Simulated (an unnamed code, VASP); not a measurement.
## Two plane-wave programs on Fe

Contents of INCAR:

```
ALGO     = Normal         # electronic algorithm
EDIFF    = 1E-6           # SCF threshold, eV
ENCUT    = 520            # plane-wave cutoff, eV
GGA      = PE             # functional
ISIF     = 2              # what is computed and relaxed
ISMEAR   = 0              # smearing method
ISPIN    = 2              # spin polarisation
LASPH    = True           # aspherical terms in the spheres
LCHARG   = False          # write CHGCAR
LMAXMIX  = 4              # l up to which the mixer works
LORBIT   = 11             # projections on sites
LREAL    = False          # projectors in reciprocal space
LWAVE    = False          # write WAVECAR
MAGMOM   = 4 -4           # initial moments
NBANDS   = 19             # bands
NELM     = 150            # most SCF steps
PREC     = Accurate       # precision mode
SIGMA    = 0.1            # smearing width, eV
```

File KPOINTS:

```
k-points
0
Gamma
  20 20 10
```

POSCAR

```
Fe
1.0
    1.4573657186      3.7770286530      1.9112393232
    1.4573657186      0.0000000000      1.9112393232
    2.9147314372      3.7770286530      0.0000000000
Fe
2
Direct
    0.0000000000      0.0000000000      0.0000000000
    0.0000000000      0.0000000000      0.5000000000
```

Input for the unnamed code:

```yaml
crystal:
  lattice:
    - [1.4573657186, 3.777028653, 1.9112393232]
    - [1.4573657186, 0.0, 1.9112393232]
    - [2.9147314372, 3.777028653, 0.0]
  atoms:
    - { symbol: Fe, position: [0.0, 0.0, 0.0], spin: 4.0 }
    - { symbol: Fe, position: [0.0, 0.0, 0.5], spin: -4.0 }
basis:
  ecutwfc: 420
kpoints:
  mp_grid: { grid: [20, 20, 10] }
hamiltonian:
  xc: pbe
scf:
  occupations: { method: gaussian, width: 0.1 }
  lower_state_search: "off"
output:
  forces: true
  stress: true
  eigenvalues: true
  populations: true
magnetization:
  spin_polarized: true
```

Alike in both runs: task single point; functional PBE; k mesh 20 × 20 × 10; occupations gaussian, width 0.1 eV; collinear spin.

|  | VASP | unnamed code |
| --- | --- | --- |
| version | VASP 6.6.1 | unnamed code |
| potentials or method | VASP PAW PBE potentials, release 64 (Fe) | scalar-relativistic, plane waves, PAW |
| plane-wave cutoff (eV) | 520 | 420 |
| valence electrons in the cell | 16 | 32 |

|  | VASP | unnamed code | unnamed code less VASP |
| --- | --- | --- | --- |
| gap on the k mesh at the Fermi level (eV) | none | none | - |
| pressure (GPa) | 10.5 | 11.1 | +0.61 |
| traceless stress, the component that is largest in VASP (GPa) | -12.46 | -12.70 | -0.240 |
| net moment per atom (μB) | 0.00 | 0.00 | 0.000 |
| size of the moment on the site where the two differ most (μB) | 1.66 | 1.62 | -0.041 |

Site moments also hang on the region over which each program counts them. A gap of «none» marks a metal or a gap that the smearing closes. VASP's potentials hold 16 valence electrons a cell and the unnamed code's 32, so a difference there can come from the potentials and not from the codes.

Time and hardware:

- unnamed code: 29 s of wall time on 1 thread of an Arm Neoverse V2, started by `dft run input.yaml --threads 1 --pin off --max-ram 2560MiB --backend cpu --events-out ev --progress --plain --runs-dir out`.

Each time is that of a single run on a shared host, so it is rough. A run may also have computed things that aren't shown. The unnamed code was a development build. These times show the scale of the cost.
